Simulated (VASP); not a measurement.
A run of VASP 6.6.1 is set up as follows.

The input INCAR:

```
PREC = Accurate
ENCUT = 520
EDIFF = 1E-6
ISMEAR = 0
SIGMA = 0.1
LREAL = F
LASPH = T
NELM = 80
ALGO = Fast
ISIF = 2
LWAVE = F
LCHARG = T
GGA = PS
LELF = T
LVHAR = T
NBANDS = 24
```

Contents of KPOINTS:

```
regular mesh
0
Gamma
  10 10 14
```

File POSCAR:

```
Fe3Co
1.0
    4.0765273517      0.0000000000      0.0000000000
    0.0000000000      4.0765273517      0.0000000000
    0.0000000000      0.0000000000      2.8649160842
Fe Co
3 1
Direct
    0.5000000000      0.5000000000      0.0000000000
    0.5000000000      0.0000000000      0.5000000000
    0.0000000000      0.5000000000      0.5000000000
    0.0000000000      0.0000000000      0.0000000000
```

Potentials or basis: VASP PAW PBE potentials, release 64 (Fe, Co).

The run is started by

```bash
$ cat potpaw_PBE.64/Fe/POTCAR potpaw_PBE.64/Co/POTCAR > POTCAR
$ mpirun -np 1 vasp_std > vasp.out
```

(1) Predict the pressure.

Answers

(1) -32.9 GPa.

Caveat: the PAW data sets were made with another functional, which shifts forces and pressure a little; the run has no spin polarisation.

The PBEsol single point behind this (4 atoms in its input) took 92 s on one MPI rank of Intel Xeon 6975P-C (Granite Rapids). The host was shared with other jobs, which can slow a run.
